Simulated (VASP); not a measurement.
# Cr (Fd-3m) in VASP: further runs

The runs below take Cr through single point, with r2SCAN.

All numbers are computed with VASP 6.6.1; they aren't measurements. Logs are shortened: lines on timing, memory, paths and dates and some standing lists are left out, and cuts for length are marked.

### Step 1. The cell of the first run

Symmetry: Fd-3m, No. 227, cubic system. Conventional cell: a = 5.045 Å, b = 5.045 Å, c = 5.045 Å, α = 90.00°, β = 90.00°, γ = 90.00°. Within 2.9 Å of Cr (site symmetry -43m) lie 4 Cr at 2.18 Å.

This isn't the form of Cr at room conditions, which is bcc.

### Step 2. Single point, r2SCAN

Contents of POSCAR:

```
Cr
1.0
    0.0000000000      2.5227133963      2.5227133963
    2.5227133963      0.0000000000      2.5227133963
    2.5227133963      2.5227133963      0.0000000000
Cr
2
Direct
    0.1250000000      0.1250000000      0.1250000000
    0.8750000000      0.8750000000      0.8750000000
```

Contents of INCAR.step1:

```
PREC = Accurate
ENCUT = 550
ISMEAR = -1
SIGMA = 0.1
LREAL = False
LASPH = True
NELM = 120
NBANDS = 19
GGA = PE
ALGO = Normal
EDIFF = 1E-5
LWAVE = True
LCHARG = False
GGA_COMPAT = False
```

Contents of INCAR.step2:

```
PREC = Accurate
ENCUT = 550
EDIFF = 1E-6
ISMEAR = -1
SIGMA = 0.1
LREAL = False
LASPH = True
NELM = 120
ALGO = Normal
ISIF = 2
LWAVE = False
LCHARG = True
METAGGA = R2SCAN
LMIXTAU = True
LELF = True
LVHAR = True
NBANDS = 19
ISTART = 1
GGA_COMPAT = False
```

Contents of KPOINTS:

```
regular mesh
0
Gamma
  11 11 11
```

Potentials or basis: VASP PAW PBE potentials, release 64 (Cr_pv).

Run with:

```sh
cat potpaw_PBE.64/Cr_pv/POTCAR > POTCAR
cp INCAR.step1 INCAR
mpirun -np 1 vasp_std > vasp.out
cp INCAR.step2 INCAR
mpirun -np 1 vasp_std > vasp.out
```

OUTCAR:

```text
PREC = Accurate
   ENCUT = 550
   EDIFF = 1E-6
   ISMEAR = -1
   LREAL = False
   LASPH = True
   NELM = 120
   ISIF = 2
   METAGGA = R2SCAN
   ISTART = 1

 ion  position               nearest neighbor table
   1  0.125  0.125  0.125-   2 2.18   2 2.18   2 2.18   2 2.18
   2  0.875  0.875  0.875-   1 2.18   1 2.18   1 2.18   1 2.18

  LATTYP: Found a face centered cubic cell.
 ALAT       =     5.0454267926

  Lattice vectors:

 A1 = (   0.0000000000,   2.5227133963,   2.5227133963)
 A2 = (   2.5227133963,   0.0000000000,   2.5227133963)
 A3 = (   2.5227133963,   2.5227133963,   0.0000000000)

Analysis of symmetry for initial positions (statically):
=====================================================================
 Subroutine PRICEL returns:
 Original cell was already a primitive cell.

 Routine SETGRP: Setting up the symmetry group for a
 face centered cubic supercell.

 Subroutine GETGRP returns: Found 48 space group operations
 (whereof 12 operations were pure point group operations)
 out of a pool of 48 trial point group operations.

The static configuration has the point symmetry D_3d.
 The point group associated with its full space group is O_h .

Analysis of symmetry for dynamics (positions and initial velocities):
=====================================================================
 Subroutine PRICEL returns:
 Original cell was already a primitive cell.

 Routine SETGRP: Setting up the symmetry group for a
 face centered cubic supercell.

 Subroutine GETGRP returns: Found 48 space group operations
 (whereof 12 operations were pure point group operations)
 out of a pool of 48 trial point group operations.

The dynamic configuration has the point symmetry D_3d.
 The point group associated with its full space group is O_h .

 Subroutine INISYM returns: Found 48 space group operations
 (whereof 12 operations are pure point group operations),
 and found     1 'primitive' translations

----------------------------------------------------------------------------------------

                                     Primitive cell

  volume of cell :      32.1095

  direct lattice vectors                    reciprocal lattice vectors
     0.000000000  2.522713396  2.522713396    -0.198199288  0.198199288  0.198199288
[... 75 lines left out ...]
   NGXF,Y,Z  is equivalent  to a cutoff of  26.09, 26.09, 26.09 a.u.
 SYSTEM =  unknown system
   PREC   = accura    normal or accurate (medium, high low for compatibility)
   ISTART =      1    job   : 0-new  1-cont  2-samecut
   ICHARG =      0    charge: 1-file 2-atom 10-const
   ISPIN  =      1    spin polarized calculation?
   LNONCOLLINEAR =      F non collinear calculations
   LSORBIT =      F    spin-orbit coupling
   LASPH  =      T    aspherical Exc in radial PAW
   ENCUT  =  550.0 eV  40.42 Ry    6.36 a.u.   6.82  6.82  6.82*2*pi/ulx,y,z
   NELM   =    120;   NELMIN=  2; NELMDL=  0     # of ELM steps
   EDIFF  = 0.1E-05   stopping-criterion for ELM
   LREAL  =      F    real-space projection
   EDIFFG = 0.1E-04   stopping-criterion for IOM
   NSW    =      0    number of steps for IOM
   IBRION =     -1    ionic relax: 0-MD 1-quasi-New 2-CG
   NFREE  =      0    steps in history (QN), initial steepest desc. (CG)
   ISIF   =      2    stress and relaxation
   ISYM   =      2    0-nonsym 1-usesym 2-fastsym
   POTIM  = 0.5000    time-step for ionic-motion
   TEBEG  =    0.0;   TEEND  =   0.0 temperature during run
   PSTRESS=    0.0 pullay stress
   NELECT =      24.0000    total number of electrons
   NUPDOWN=      -1.0000    fix difference up-down
   EMIN   =  10.00;   EMAX   =-10.00  energy-range for DOS
   EFERMI =   0.00;   METHOD = LEGACY
   ISMEAR =    -1;   SIGMA  =   0.10  broadening in eV -4-tet -1-fermi 0-gaus
   EFERMI_NEDOS =   21; number of points for ismear=-14 and -15
   IALGO  =     38    algorithm
   IMIX   =      4    mixing-type and parameters
     AMIX     =   0.40;   BMIX     =  1.00
     AMIX_MAG =   1.60;   BMIX_MAG =  1.00
  volume/ion in A,a.u.               =      16.05       108.34
  Fermi-wavevector in a.u.,A,eV,Ry     =   1.485710  2.807584 30.032599  2.207334
  Thomas-Fermi vector in A             =   2.599087
   LORBIT       =      0    0 simple, 1 ext, 2 COOP (PROOUT), +10 PAW based schemes
   METAGGA = R2SCAN    functional components
   LHFCALC =     F    Hartree Fock is set to
   AEXX    =    0.0000 exact exchange contribution
   IVDW    =     0    specifies the selected vdW correction
   LEPSILON=     F    determine dielectric tensor
   LRPA    =     F    only Hartree local field effects (RPA)
 non-spin polarized calculation
  energy-cutoff  :      550.00
  volume of cell :       32.11
 maximum number of plane-waves:       954
   NGX = 13   NGY = 13   NGZ = 13

 number of electron      24.0000020 magnetization

 Free energy of the ion-electron system (eV)
  ---------------------------------------------------
  ext. energy  EPLUGINS =         0.00000000
  ---------------------------------------------------
  free energy    TOTEN  =       -24.97802344 eV

  energy without entropy =      -24.85329260  energy(sigma->0) =      -24.91565802

 E-fermi :   6.5341     XC(G=0): -12.3591

 val. band max:        6.5291307370   @ k =   0.3636   0.1818   0.0000
 cond. band min:       6.5354645848   @ k =  -0.3636   0.4545   0.0909
 fundamental gap:      0.0063338478
 Fermi energy:         6.5340944020

 k-point     1 :       0.0000    0.0000    0.0000
  band No.  band energies     occupation
      1     -37.7318      2.00000
      2     -37.7317      2.00000
      3     -37.7317      2.00000
      4     -36.8173      2.00000
      5     -36.8173      2.00000
      6     -36.8173      2.00000
[... 505 lines left out ...]
      6     -36.6860      2.00000
[... 11 lines left out ...]
     18      11.0841      0.00000
     19      11.1166      0.00000

 [... further k-points ...]
[... 5 lines left out ...]
  --------------------------------------------------------------------------------------
  -------------------------------------------------------------------------------------
  Total        0.2504731      0.2504731      0.2504731     -0.0000000     -0.0000000     -0.0000000
  in kB       12.4979233     12.4979233     12.4979233     -0.0000000     -0.0000000     -0.0000000
  external PRESSURE =      12.4979233 kB  Pullay stress =       0.0000000 kB

 VOLUME and BASIS-vectors are now :
 -----------------------------------------------------------------------------
  energy-cutoff  :      550.00
  volume of cell :       32.11
      direct lattice vectors                 reciprocal lattice vectors
     0.000000000  2.522713396  2.522713396    -0.198199288  0.198199288  0.198199288
     2.522713396  0.000000000  2.522713396     0.198199288 -0.198199288  0.198199288
     2.522713396  2.522713396  0.000000000     0.198199288  0.198199288 -0.198199288

 POSITION                                       TOTAL-FORCE (eV/Angst)
 -----------------------------------------------------------------------------------
      0.63068      0.63068      0.63068         0.000000     -0.000000      0.000000
      4.41475      4.41475      4.41475        -0.000000      0.000000     -0.000000
 -----------------------------------------------------------------------------------
    total drift:                                0.000000     -0.000000     -0.000000

  FREE ENERGIE OF THE ION-ELECTRON SYSTEM (eV)
  ---------------------------------------------------
  free  energy   TOTEN  =       -24.9780234399 eV

  energy  without entropy=      -24.8532926033  energy(sigma->0) =      -24.91565802
```

OUTCAR.step1:

```text
PREC = Accurate
   ENCUT = 550
   ISMEAR = -1
   LREAL = False
   LASPH = True
[... 750 lines left out ...]
      0.63068      0.63068      0.63068        -0.000000     -0.000000     -0.000000
      4.41475      4.41475      4.41475         0.000000      0.000000      0.000000
 -----------------------------------------------------------------------------------
    total drift:                                0.000000     -0.000000     -0.000000

  FREE ENERGIE OF THE ION-ELECTRON SYSTEM (eV)
  ---------------------------------------------------
  free  energy   TOTEN  =       -14.7733571131 eV

  energy  without entropy=      -14.6432825135  energy(sigma->0) =      -14.70831981
```

OSZICAR.step1:

```text
N       E                     dE             d eps       ncg     rms          rms(c)
DAV:   1     0.253097461038E+03    0.25310E+03   -0.15215E+04  2128   0.155E+03
DAV:   2    -0.758835393087E+01   -0.26069E+03   -0.25530E+03  2154   0.434E+02
DAV:   3    -0.156034705625E+02   -0.80151E+01   -0.78627E+01  2263   0.930E+01
DAV:   4    -0.157182749638E+02   -0.11480E+00   -0.11457E+00  2652   0.102E+01
DAV:   5    -0.157212475126E+02   -0.29725E-02   -0.29723E-02  2518   0.163E+00    0.107E+01
DAV:   6    -0.148134540188E+02    0.90779E+00   -0.62584E+00  2294   0.256E+01    0.199E+00
DAV:   7    -0.147760341660E+02    0.37420E-01   -0.24461E-01  2302   0.539E+00    0.147E+00
DAV:   8    -0.147733215903E+02    0.27126E-02   -0.11350E-02  2612   0.122E+00    0.122E-01
DAV:   9    -0.147733636221E+02   -0.42032E-04   -0.84688E-04  2877   0.306E-01    0.945E-02
DAV:  10    -0.147733571131E+02    0.65090E-05   -0.29086E-05  2202   0.443E-02
   1 F= -.14773357E+02 E0= -.14708320E+02  d E =-.130075E+00
```

Wall time 2.2 min (1 thread of Intel Xeon Platinum 8375C at 2.90GHz (Ice Lake), shared host); peak memory 0.18 GiB.

Results:

| Item | Value |
| --- | --- |
| Free energy | -24.9780 eV |
| Pressure | 1.2 GPa |
| Band gap on the k mesh | zero (bands 12 and 13 overlap by 0.76 eV) |

Caveat: the PAW data sets were made with another functional, which shifts forces and pressure a little; the run has no spin polarisation. Spin polarisation is off, so any magnetic state and its effect on volume and gap are missing.

### Step 3. Single point, r2SCAN (14.13 Å³/atom)

This run uses another cell than the first one, of 14.13 Å³/atom.

Contents of POSCAR:

```
Cr
1.0
    0.0000000000      2.4174758121      2.4174758121
    2.4174758121      0.0000000000      2.4174758121
    2.4174758121      2.4174758121      0.0000000000
Cr
2
Direct
    0.1250000000      0.1250000000      0.1250000000
    0.8750000000      0.8750000000      0.8750000000
```

Contents of INCAR.step1:

```
SYSTEM = Cr
  ALGO = Normal
  EDIFF = 1E-5
  ENCUT = 550
  GGA = PE
  GGA_COMPAT = .False.
  ISMEAR = -1
  LASPH = .True.
  LCHARG = .False.
  LREAL = .False.
  LWAVE = .True.
  NBANDS = 19
  NELM = 120
  PREC = Accurate
  SIGMA = 0.1
```

Contents of INCAR.step2:

```
SYSTEM = Cr
  ALGO = Normal
  EDIFF = 1E-6
  ENCUT = 550
  GGA_COMPAT = .False.
  ISIF = 2
  ISMEAR = -1
  ISTART = 1
  LASPH = .True.
  LCHARG = .False.
  LMIXTAU = .True.
  LREAL = .False.
  LWAVE = .False.
  METAGGA = R2SCAN
  NBANDS = 19
  NELM = 120
  PREC = Accurate
  SIGMA = 0.1
```

Contents of KPOINTS:

```
k-points
0
Gamma
  12 12 12
  0 0 0
```

Potentials or basis: VASP PAW PBE potentials, release 64 (Cr_pv).

Run with:

```sh
cat potpaw_PBE.64/Cr_pv/POTCAR > POTCAR
cp INCAR.step1 INCAR
mpirun -np 1 vasp_std > vasp.out
cp INCAR.step2 INCAR
mpirun -np 1 vasp_std > vasp.out
```

It took 2.9 min on 1 thread of Intel Xeon Platinum 8375C at 2.90GHz (Ice Lake), shared host; peak memory 0.18 GiB.

Results (log left out):

| Property | Result |
| --- | --- |
| Free energy | -24.7455 eV |
| Pressure | 19.8 GPa |
| Band gap on the k mesh | zero (bands 12 and 13 overlap by 0.79 eV) |

Levels at points of the mesh, in eV from the Fermi level:
| k point | band 8 | band 9 | band 10 | band 11 | band 12 | band 13 | band 14 | band 15 | band 16 | band 17 |
| --- | --- | --- | --- | --- | --- | --- | --- | --- | --- | --- |
| (0.00, 0.00, 0.00) | -2.01 | -2.01 | -1.41 | -1.41 | -1.41 | 1.29 | 1.29 | 1.29 | 4.00 | 4.00 |
| (0.50, 0.00, 0.00) | -2.38 | -1.92 | -1.92 | -1.48 | -1.48 | 0.06 | 2.32 | 2.32 | 3.41 | 3.41 |
| (0.50, 0.50, 0.00) | -3.47 | -1.39 | -1.39 | 0.18 | 0.18 | 0.89 | 0.89 | 3.66 | 3.66 | 4.77 |

Caveat: the cell stands under pressure; the PAW data sets were made with another functional, which shifts forces and pressure a little; the run has no spin polarisation.
